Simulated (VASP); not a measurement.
A run of VASP 6.6.1 is set up as follows.

File INCAR:

```
SYSTEM = GePtS3
ALGO = Normal ; EDIFF = 1E-6
EDIFFG = -0.01 ; ENCUT = 600
GGA = PE ; IBRION = 2
ISIF = 3 ; ISMEAR = 0
LASPH = .True. ; LCHARG = .False.
LREAL = .False. ; LWAVE = .False.
NELM = 100 ; NSW = 100
PREC = Accurate ; SIGMA = 0.1
```

The input KPOINTS:

```
k-points
0
Gamma
  8 8 8
  0 0 0
```

POSCAR

```
GePtS3
1.0
    4.7171306153      0.0000000000      0.0000000000
    0.0000000000      4.7171306153      0.0000000000
    0.0000000000      0.0000000000      4.7171306153
Ge Pt S
1 1 3
Direct
    0.0000000000      0.0000000000      0.0000000000
    0.5000000000      0.5000000000      0.5000000000
    0.0000000000      0.5000000000      0.5000000000
    0.5000000000      0.0000000000      0.5000000000
    0.5000000000      0.5000000000      0.0000000000
```

Potentials or basis: VASP PAW PBE potentials, release 64 (Ge_d, Pt, S).

Command:

```bash
$ cat potpaw_PBE.64/Ge_d/POTCAR potpaw_PBE.64/Pt/POTCAR potpaw_PBE.64/S/POTCAR > POTCAR
$ mpirun -np 1 vasp_std > vasp.out
```

(1) Estimate the space group after relaxing (to 0.1 Å).

(2) Estimate the relaxed cell.

(3) What does it give for the relaxed volume?

Answers

(1) Pm-3m (No. 221).

(2) a = 4.719 Å, b = 4.719 Å, c = 4.719 Å, α = 90.00°, β = 90.00°, γ = 90.00°.

(3) 21.02 Å³/atom.

The PBE cell relaxation behind this (5 atoms in its input) took 5.5 min on one MPI rank of Intel Xeon 8481C. The host was shared, so the time is rough.
